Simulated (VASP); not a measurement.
Wanted: the native input for a VASP 6.6.1 run.

* Task: single point
* Functional: PBEsol
* Potentials or basis: VASP PAW PBE potentials, release 64 (Pd, Se, Te)
* Cutoff: 520 eV
* k mesh: 6 × 6 × 1
* Occupations: gaussian, width 0.01 eV
* Spin: no spin polarisation
* Dipole correction: yes
* Further INCAR settings: ALGO = Normal; EDIFF = 1e-07; NBANDS = 18

The structure of TePdSe lies in POSCAR:

```
TePdSe
1.0
    3.8429870196      0.0000000000      0.0000000000
   -1.9214935098      3.3281243854      0.0000000000
    0.0000000000      0.0000000000     30.3684122128
Pd Se Te
1 1 1
Direct
    0.0000000000      0.0000000000      0.2978295464
    0.3333333333      0.6666666667      0.3402734781
    0.6666666667      0.3333333333      0.2509786902
```

One way to write it, as run:

INCAR

```
SYSTEM = TePdSe
  PREC = Accurate
  ENCUT = 520
  EDIFF = 1E-7
  ISMEAR = 0
  SIGMA = 0.01
  LREAL = .FALSE.
  LASPH = .TRUE.
  NELM = 80
  ALGO = Normal
  ISIF = 2
  LWAVE = .FALSE.
  LCHARG = .FALSE.
  LDIPOL = .TRUE.
  IDIPOL = 3
  DIPOL = 0.5 0.5 0.296
  GGA = PS
  NBANDS = 18
```

KPOINTS

```
Automatic mesh
0
G
  6 6 1
  0 0 0
```

Potentials or basis: VASP PAW PBE potentials, release 64 (Pd, Se, Te).

The run is started by

```console
$ cat potpaw_PBE.64/Pd/POTCAR potpaw_PBE.64/Se/POTCAR potpaw_PBE.64/Te/POTCAR > POTCAR
$ mpirun -np 1 vasp_std > vasp.out
```

Results of the run:

| Quantity | Value |
| --- | --- |
| Largest force | 0.365 eV/Å |
| Band gap on the k mesh | 0.43 eV, indirect (least direct gap 1.00 eV) |

Caveat: the PAW data sets were made with another functional, which shifts forces and pressure a little; spin-orbit coupling is left out, which moves the levels of the heavy elements.

Wall time 2.4 min on 1 thread of AMD EPYC 7R43 64-Core Processor (Zen 3) (shared host), peak memory 0.49 GiB.
